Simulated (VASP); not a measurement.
# Ti2C (R-3m) in VASP: notebook

Ti2C is run at these levels: PBEsol; tasks: single point.

Everything below comes from runs of VASP 6.6.1. Logs are shortened: lines on timing, memory, paths and dates and some standing lists are left out, and cuts for length are marked.

## 1. The cell of the first run

Symmetry: R-3m, No. 166, trigonal system. Conventional cell: a = 5.864 Å, b = 5.864 Å, c = 15.013 Å, α = 90.00°, β = 90.00°, γ = 120.00°. Ti (site symmetry m) has 3 C at 2.07 to 2.08 Å within 2.7 Å. Ti (site symmetry 3m) has 3 C at 2.05 Å within 2.7 Å. Within 2.7 Å of C (site symmetry 2/m) lie 6 Ti at 2.05 to 2.07 Å. Within 2.7 Å of C (site symmetry -3m) lie 6 Ti at 2.08 Å.

## 2. Single point, PBEsol (biaxial strain in the a-b plane: -3.0 %, then relaxed in part)

INCAR

```
ALGO     = Normal         # electronic algorithm
EDIFF    = 1E-6           # SCF threshold, eV
ENCUT    = 520            # plane-wave cutoff, eV
GGA      = PS             # functional
ISIF     = 2              # what is computed and relaxed
ISMEAR   = 0              # smearing method
LASPH    = True           # aspherical terms in the spheres
LCHARG   = False          # write CHGCAR
LREAL    = False          # projectors in reciprocal space
LWAVE    = False          # write WAVECAR
NBANDS   = 68             # bands
NELM     = 80             # most SCF steps
PREC     = Accurate       # precision mode
SIGMA    = 0.1            # smearing width, eV
```

KPOINTS

```
k-points
0
Gamma
  8 8 8
```

POSCAR

```
Ti2C
1.0
    0.0000000000      4.1463327820      4.1463327820
    4.1463327820      0.0000000000      4.1463327820
    4.2713958067      4.2713958067     -0.1250630246
Ti C
8 4
Direct
    0.8630107900      0.3788168543      0.3793555013
    0.3788168543      0.3788168543      0.3793555013
    0.3808979171      0.3808979171      0.8573062486
    0.8711831457      0.3869892100      0.8706444987
    0.8711831457      0.8711831457      0.8706444987
    0.3869892100      0.8711831457      0.8706444987
    0.8691020829      0.8691020829      0.3926937514
    0.3788168543      0.8630107900      0.3793555013
    0.6250000000      0.6250000000      0.6250000000
    0.1250000000      0.6250000000      0.6250000000
    0.6250000000      0.6250000000      0.1250000000
    0.6250000000      0.1250000000      0.6250000000
```

Potentials or basis: VASP PAW PBE potentials, release 64 (Ti_sv, C).

Command:

```bash
$ cat potpaw_PBE.64/Ti_sv/POTCAR potpaw_PBE.64/C/POTCAR > POTCAR
$ mpirun -np 1 vasp_std > vasp.out
```

OUTCAR:

```text
EDIFF = 1E-6
   ENCUT = 520
   GGA = PS
   ISIF = 2
   ISMEAR = 0
   LASPH = True
   LREAL = False
   NELM = 80
   PREC = Accurate

 ion  position               nearest neighbor table
   1  0.863  0.379  0.379-  12 2.07   9 2.07  11 2.08   8 2.84   2 2.84   3 2.90
   2  0.379  0.379  0.379-  10 2.07  12 2.07  11 2.08   8 2.84   1 2.84   3 2.90
   3  0.381  0.381  0.857-  10 2.05  12 2.05   9 2.05   8 2.90   1 2.90   2 2.90
   4  0.871  0.387  0.871-  10 2.07   9 2.07  11 2.08   6 2.84   5 2.84   7 2.90
   5  0.871  0.871  0.871-  10 2.07  12 2.07  11 2.08   6 2.84   4 2.84   7 2.90
   6  0.387  0.871  0.871-  12 2.07   9 2.07  11 2.08   5 2.84   4 2.84   7 2.90
   7  0.869  0.869  0.393-  10 2.05  12 2.05   9 2.05   6 2.90   4 2.90   5 2.90
   8  0.379  0.863  0.379-  10 2.07   9 2.07  11 2.08   2 2.84   1 2.84   3 2.90
   9  0.625  0.625  0.625-   3 2.05   7 2.05   4 2.07   6 2.07   1 2.07   8 2.07
  10  0.125  0.625  0.625-   3 2.05   7 2.05   4 2.07   8 2.07   2 2.07   5 2.07
  11  0.625  0.625  0.125-   1 2.08   4 2.08   6 2.08   8 2.08   2 2.08   5 2.08
  12  0.625  0.125  0.625-   3 2.05   7 2.05   6 2.07   1 2.07   2 2.07   5 2.07

  LATTYP: Found a trigonal (rhomboedric) cell.
 ALAT       =     6.0419603635
 COS(alpha) =     0.5290524229

  Lattice vectors:

 A1 = (   4.2713958067,   0.1250630247,  -4.2713958066)
 A2 = (   0.1250630247,   4.2713958067,  -4.2713958066)
 A3 = (   4.2713958067,   4.2713958067,  -0.1250630246)

Analysis of symmetry for initial positions (statically):
=====================================================================
 Subroutine PRICEL returns:
 Original cell was already a primitive cell.

 Routine SETGRP: Setting up the symmetry group for a
 trigonal (rhombohedral) supercell.

 Subroutine GETGRP returns: Found 12 space group operations
 (whereof  6 operations were pure point group operations)
 out of a pool of 12 trial point group operations.

The static configuration has the point symmetry C_3v.
 The point group associated with its full space group is D_3d.

Analysis of symmetry for dynamics (positions and initial velocities):
=====================================================================
 Subroutine PRICEL returns:
 Original cell was already a primitive cell.

 Routine SETGRP: Setting up the symmetry group for a
 trigonal (rhombohedral) supercell.

 Subroutine GETGRP returns: Found 12 space group operations
 (whereof  6 operations were pure point group operations)
 out of a pool of 12 trial point group operations.

The dynamic configuration has the point symmetry C_3v.
 The point group associated with its full space group is D_3d.

 Subroutine INISYM returns: Found 12 space group operations
 (whereof  6 operations are pure point group operations),
 and found     1 'primitive' translations

----------------------------------------------------------------------------------------

                                     Primitive cell

  volume of cell :     149.0184

  direct lattice vectors                    reciprocal lattice vectors
     0.000000000  4.146332782  4.146332782    -0.118848592  0.122328383  0.118848592
     4.146332782  0.000000000  4.146332782     0.122328383 -0.118848592  0.118848592
     4.271395807  4.271395807 -0.125063025     0.115368801  0.115368801 -0.115368801

  length of vectors
     5.863800054  5.863800054  6.041960364     0.207880276  0.207880276  0.199824626

  position of ions in fractional coordinates (direct lattice)
     0.863010790  0.378816854  0.379355501
     0.378816854  0.378816854  0.379355501
     0.380897917  0.380897917  0.857306249
     0.871183146  0.386989210  0.870644499
     0.871183146  0.871183146  0.870644499
     0.386989210  0.871183146  0.870644499
     0.869102083  0.869102083  0.392693751
     0.378816854  0.863010790  0.379355501
     0.625000000  0.625000000  0.625000000
     0.125000000  0.625000000  0.625000000
     0.625000000  0.625000000  0.125000000
     0.625000000  0.125000000  0.625000000

  ion indices of the primitive-cell ions
   primitive index   ion index
                 1           1
                 2           2
                 3           3
                 4           4
                 5           5
                 6           6
                 7           7
                 8           8
                 9           9
                10          10
                11          11
                12          12

----------------------------------------------------------------------------------------

 KPOINTS: k-points

Automatic generation of k-mesh.
 Grid dimensions read from file:
 generate k-points for:    8    8    8

 Generating k-lattice:

  Cartesian coordinates                     Fractional coordinates (reciprocal lattice)
    -0.014856074  0.015291048  0.014856074     0.125000000  0.000000000 -0.000000000
     0.015291048 -0.014856074  0.014856074     0.000000000  0.125000000 -0.000000000
     0.014421100  0.014421100 -0.014421100     0.000000000  0.000000000  0.125000000

  Length of vectors
     0.025985034  0.025985034  0.024978078

  Shift w.r.t. Gamma in fractional coordinates (k-lattice)
     0.000000000  0.000000000  0.000000000

 Subroutine IBZKPT returns following result:
 ===========================================

 Found     65 irreducible k-points:

 Following reciprocal coordinates:
            Coordinates               Weight
  0.000000  0.000000  0.000000      1.000000
  0.125000  0.000000 -0.000000      6.000000
  0.250000  0.000000 -0.000000      6.000000
  0.375000  0.000000  0.000000      6.000000
  0.500000  0.000000 -0.000000      3.000000
  0.125000  0.125000 -0.000000      6.000000
[... 16 lines left out ...]
  0.250000  0.000000  0.125000      6.000000
  0.375000  0.000000  0.125000      6.000000
 [... further k-points ...]
   k-points           NKPTS =     65   k-points in BZ     NKDIM =     65   number of bands    NBANDS=     68
   number of dos      NEDOS =    301   number of ions     NIONS =     12
   total plane-waves  NPLWV = 110592
   dimension x,y,z NGX =    48 NGY =   48 NGZ =   48
   dimension x,y,z NGXF=    96 NGYF=   96 NGZF=   96
   ions per type =               8   4
   NGX,Y,Z   is equivalent  to a cutoff of  13.61, 13.61, 13.21 a.u.
   NGXF,Y,Z  is equivalent  to a cutoff of  27.22, 27.22, 26.41 a.u.
 SYSTEM =  unknown system
   PREC   = accura    normal or accurate (medium, high low for compatibility)
   ISTART =      0    job   : 0-new  1-cont  2-samecut
   ICHARG =      2    charge: 1-file 2-atom 10-const
   ISPIN  =      1    spin polarized calculation?
   LNONCOLLINEAR =      F non collinear calculations
   LSORBIT =      F    spin-orbit coupling
   LASPH  =      T    aspherical Exc in radial PAW
   ENCUT  =  520.0 eV  38.22 Ry    6.18 a.u.  10.90 10.90 11.23*2*pi/ulx,y,z
   NELM   =     80;   NELMIN=  2; NELMDL= -5     # of ELM steps
   EDIFF  = 0.1E-05   stopping-criterion for ELM
   LREAL  =      F    real-space projection
   EDIFFG = 0.1E-04   stopping-criterion for IOM
   NSW    =      0    number of steps for IOM
   IBRION =     -1    ionic relax: 0-MD 1-quasi-New 2-CG
   NFREE  =      0    steps in history (QN), initial steepest desc. (CG)
   ISIF   =      2    stress and relaxation
   ISYM   =      2    0-nonsym 1-usesym 2-fastsym
   POTIM  = 0.5000    time-step for ionic-motion
   TEBEG  =    0.0;   TEEND  =   0.0 temperature during run
   PSTRESS=    0.0 pullay stress
   NELECT =     112.0000    total number of electrons
   NUPDOWN=      -1.0000    fix difference up-down
   EMIN   =  10.00;   EMAX   =-10.00  energy-range for DOS
   EFERMI =   0.00;   METHOD = LEGACY
   ISMEAR =     0;   SIGMA  =   0.10  broadening in eV -4-tet -1-fermi 0-gaus
   EFERMI_NEDOS =   21; number of points for ismear=-14 and -15
   IALGO  =     38    algorithm
   IMIX   =      4    mixing-type and parameters
     AMIX     =   0.40;   BMIX     =  1.00
     AMIX_MAG =   1.60;   BMIX_MAG =  1.00
  volume/ion in A,a.u.               =      12.42        83.80
  Fermi-wavevector in a.u.,A,eV,Ry     =   1.488450  2.812762 30.143474  2.215483
  Thomas-Fermi vector in A             =   2.601483
   LORBIT       =      0    0 simple, 1 ext, 2 COOP (PROOUT), +10 PAW based schemes
   GGA     = PS    functional components
   LHFCALC =     F    Hartree Fock is set to
   AEXX    =    0.0000 exact exchange contribution
   IVDW    =     0    specifies the selected vdW correction
   LEPSILON=     F    determine dielectric tensor
   LRPA    =     F    only Hartree local field effects (RPA)
 non-spin polarized calculation
 Gauss-broadening in eV      SIGMA  =   0.10
  energy-cutoff  :      520.00
  volume of cell :      149.02
 maximum number of plane-waves:      4036
 NGX is ok and might be reduce to    48

 number of electron     112.0000008 magnetization

 Free energy of the ion-electron system (eV)
  ---------------------------------------------------
  ext. energy  EPLUGINS =         0.00000000
  ---------------------------------------------------
  free energy    TOTEN  =      -113.49946077 eV

  energy without entropy =     -113.47918105  energy(sigma->0) =     -113.48932091

 E-fermi :   8.8306     XC(G=0): -12.2622

 val. band max:        8.8198756086   @ k =   0.3750   0.2500   0.1250
 cond. band min:       8.8360869264   @ k =  -0.3750  -0.3750   0.1250
 fundamental gap:      0.0162113179
 Fermi energy:         8.8306307990

 k-point     1 :       0.0000    0.0000    0.0000
  band No.  band energies     occupation
      1     -47.4884      2.00000
      2     -47.3974      2.00000
      3     -47.3731      2.00000
      4     -47.3731      2.00000
      5     -47.3706      2.00000
      6     -47.3448      2.00000
[... 60 lines left out ...]
     67      11.8830      0.00000
     68      11.9164      0.00000

 k-point     2 :       0.1250    0.0000   -0.0000
  band No.  band energies     occupation
      1     -47.4844      2.00000
      2     -47.3960      2.00000
      3     -47.3766      2.00000
      4     -47.3721      2.00000
      5     -47.3705      2.00000
      6     -47.3459      2.00000
[... 60 lines left out ...]
     67      11.6965      0.00000
     68      11.8409      0.00000

 k-point     3 :       0.2500    0.0000   -0.0000
  band No.  band energies     occupation
      1     -47.4730      2.00000
      2     -47.3948      2.00000
      3     -47.3852      2.00000
      4     -47.3690      2.00000
      5     -47.3684      2.00000
      6     -47.3491      2.00000
[... 1480 lines left out ...]
     67      11.5800      0.00000
     68      11.7370      0.00000

 k-point    24 :       0.3750    0.0000    0.1250
  band No.  band energies     occupation
      1     -47.4588      2.00000
      2     -47.4023      2.00000
      3     -47.3822      2.00000
      4     -47.3691      2.00000
      5     -47.3687      2.00000
      6     -47.3583      2.00000
[... 60 lines left out ...]
     67      11.4216      0.00000
     68      11.4305      0.00000

 [... further k-points ...]

------------------------ aborting loop because EDIFF is reached ----------------------------------------

  FORCE on cell =-STRESS in cart. coord.  units (eV):
  Direction    XX          YY          ZZ          XY          YZ          ZX
  --------------------------------------------------------------------------------------
  -------------------------------------------------------------------------------------
  Total        7.4800178      7.4800178      7.4800178     -3.6689124      3.6689124      3.6689124
  in kB       80.4217063     80.4217063     80.4217063    -39.4464562     39.4464562     39.4464562
  external PRESSURE =      80.4217063 kB  Pullay stress =       0.0000000 kB

 VOLUME and BASIS-vectors are now :
 -----------------------------------------------------------------------------
  energy-cutoff  :      520.00
  volume of cell :      149.02
      direct lattice vectors                 reciprocal lattice vectors
     0.000000000  4.146332782  4.146332782    -0.118848592  0.122328383  0.118848592
     4.146332782  0.000000000  4.146332782     0.122328383 -0.118848592  0.118848592
     4.271395807  4.271395807 -0.125063025     0.115368801  0.115368801 -0.115368801

 POSITION                                       TOTAL-FORCE (eV/Angst)
 -----------------------------------------------------------------------------------
      3.19108      5.19871      5.10159        -0.016030      0.015619      0.016030
      3.19108      3.19108      3.09396        -0.016030     -0.016030     -0.015619
      5.24122      5.24122      3.05144         0.015844      0.015844     -0.015844
      5.32345      7.33108      5.10792        -0.015619      0.016030     -0.016030
      7.33108      7.33108      7.11555         0.016030      0.016030      0.015619
      7.33108      5.32345      5.10792         0.016030     -0.015619     -0.016030
      5.28094      5.28094      7.15806        -0.015844     -0.015844      0.015844
      5.19871      3.19108      5.10159         0.015619     -0.016030      0.016030
      5.26108      5.26108      5.10475        -0.000000     -0.000000      0.000000
      5.26108      3.18791      3.03159        -0.000000     -0.000000      0.000000
      3.12538      3.12538      5.16728        -0.000000     -0.000000      0.000000
      3.18791      5.26108      3.03159        -0.000000     -0.000000      0.000000
 -----------------------------------------------------------------------------------
    total drift:                               -0.000000     -0.000000      0.000000

  FREE ENERGIE OF THE ION-ELECTRON SYSTEM (eV)
  ---------------------------------------------------
  free  energy   TOTEN  =      -113.4994607687 eV

  energy  without entropy=     -113.4791810457  energy(sigma->0) =     -113.48932091
```

Run time: 9.5 min. Hardware: 1 thread of Intel Xeon 6975P-C (Granite Rapids), shared host; peak memory 0.62 GiB.

Results:

| Quantity | Value |
| --- | --- |
| Free energy | -113.4995 eV |
| Pressure | 8.0 GPa |
| Largest force | 0.028 eV/Å |
| Band gap on the k mesh | zero (bands 56 and 57 overlap by 0.47 eV) |

Forces on the atoms (eV/Å):
```
Ti  -0.016  0.016  0.016
Ti  -0.016 -0.016 -0.016
Ti   0.016  0.016 -0.016
Ti  -0.016  0.016 -0.016
Ti   0.016  0.016  0.016
Ti   0.016 -0.016 -0.016
Ti  -0.016 -0.016  0.016
Ti   0.016 -0.016  0.016
C    0.000  0.000  0.000
C    0.000  0.000  0.000
C    0.000  0.000  0.000
C    0.000  0.000  0.000
```

Caveat: the cell differs from its parent crystal (biaxial strain in the a-b plane: -3.0 %, then relaxed in part); the cell stands under pressure; the PAW data sets were made with another functional, which shifts forces and pressure a little.

[end of part 1 of 2]
